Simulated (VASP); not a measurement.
## GaC18: single point with PBE

System: GaC18, a slab with vacuum.

```xyz
19
Lattice="7.3980 0.0000 0.0000 -3.6990 6.4069 0.0000 0.0000 0.0000 13.0000" Properties=species:S:1:pos:R:3 pbc="T T T"
C    -0.0079   -0.0464    0.9912
C     1.2247    0.6609    0.9845
C    -1.2433    2.0858    0.9776
C    -0.0118    2.7947    0.9864
C    -2.4714    4.2191    0.9888
C    -1.2446    4.9337    0.9877
C     2.4558   -0.0499    0.9801
C     3.6877    0.6629    0.9877
C     1.2209    2.0820    0.9912
C     2.4575    2.7875    0.9940
C    -0.0173    4.2171    0.9935
C     1.2173    4.9364    0.9837
C     4.9219   -0.0416    0.9934
C     6.1565    0.6648    0.9864
C     3.6931    2.0827    0.9888
C     4.9240    2.7963    0.9788
C     2.4614    4.2181    0.9698
C     3.6984    4.9368    0.9939
Ga    2.0097    4.4798    3.2423
```

```
Program                : VASP 6.6.1
Task                   : single point
Functional             : PBE
Potentials or basis    : VASP PAW PBE potentials, release 64 (C, Ga_d)
Cutoff                 : 520 eV
k mesh                 : 2 × 2 × 1
Occupations            : fermi-dirac, width 0.02 eV
Spin                   : collinear spin, zero start
Starting moments       : [0.0, 0.0, 0.0, 0.0, 0.0, 0.0, 0.0, 0.0, 0.0, 0.0, 0.0, 0.0, 0.0, 0.0, 0.0, 0.0, 0.0, 0.0, 0.0] μB
Dipole correction      : no
Further INCAR settings : LREAL = Auto; ALGO = Normal; EDIFF = 1e-07; NBANDS = 62
```

```json
{
  "Largest force": "0.052 eV/Å",
  "Net moment": "0.00 μB per cell",
  "Valence electrons inside the program's atomic spheres": "C 2.65, 2.66 (each value once); Ga 11.41"
}
```

Forces on the atoms (eV/Å):
```
C   -0.003 -0.002 -0.011
C    0.004 -0.006  0.036
C   -0.004 -0.002  0.051
C   -0.005 -0.001 -0.005
C    0.002  0.005  0.004
C    0.000  0.003  0.018
C    0.014 -0.012  0.037
C    0.004  0.006  0.016
C   -0.003 -0.004 -0.011
C    0.007  0.004 -0.044
C    0.004  0.005 -0.034
C    0.007 -0.004  0.001
C   -0.002 -0.005 -0.035
C   -0.001  0.006 -0.005
C   -0.003  0.000  0.002
C   -0.007  0.008  0.020
C    0.000  0.000 -0.007
C   -0.002 -0.006 -0.042
Ga  -0.012  0.006  0.010
```

Levels at points of the mesh, in eV from the Fermi level:
Spin up:
```tsv
k point	band 40	band 41	band 42	band 43	band 44	band 45
(0.00, 0.00, 0.00)	-3.37	-0.71	-0.65	-0.46	-0.40	1.02
(0.50, 0.00, 0.00)	-3.12	-3.04	-2.75	0.41	0.83	1.50
(0.00, 0.50, 0.00)	-3.12	-3.04	-2.75	0.41	0.83	1.50
(0.50, 0.50, 0.00)	-3.16	-3.02	-2.75	0.72	0.74	1.02
```
Spin down:
| k point | band 40 | band 41 | band 42 | band 43 | band 44 | band 45 |
| --- | --- | --- | --- | --- | --- | --- |
| (0.00, 0.00, 0.00) | -3.37 | -0.71 | -0.65 | -0.46 | -0.40 | 1.02 |
| (0.50, 0.00, 0.00) | -3.12 | -3.04 | -2.75 | 0.41 | 0.83 | 1.50 |
| (0.00, 0.50, 0.00) | -3.12 | -3.04 | -2.75 | 0.41 | 0.83 | 1.50 |
| (0.50, 0.50, 0.00) | -3.16 | -3.02 | -2.75 | 0.72 | 0.74 | 1.02 |

Wall time 18 min on 1 thread of Oxide Virtual Turin-like Processor (shared host), peak memory 0.91 GiB.

Caveat: the k points lie up to 0.49 Å⁻¹ apart; there is no dipole correction, which matters where the two faces differ; no moment was typed at the start, so none could form.
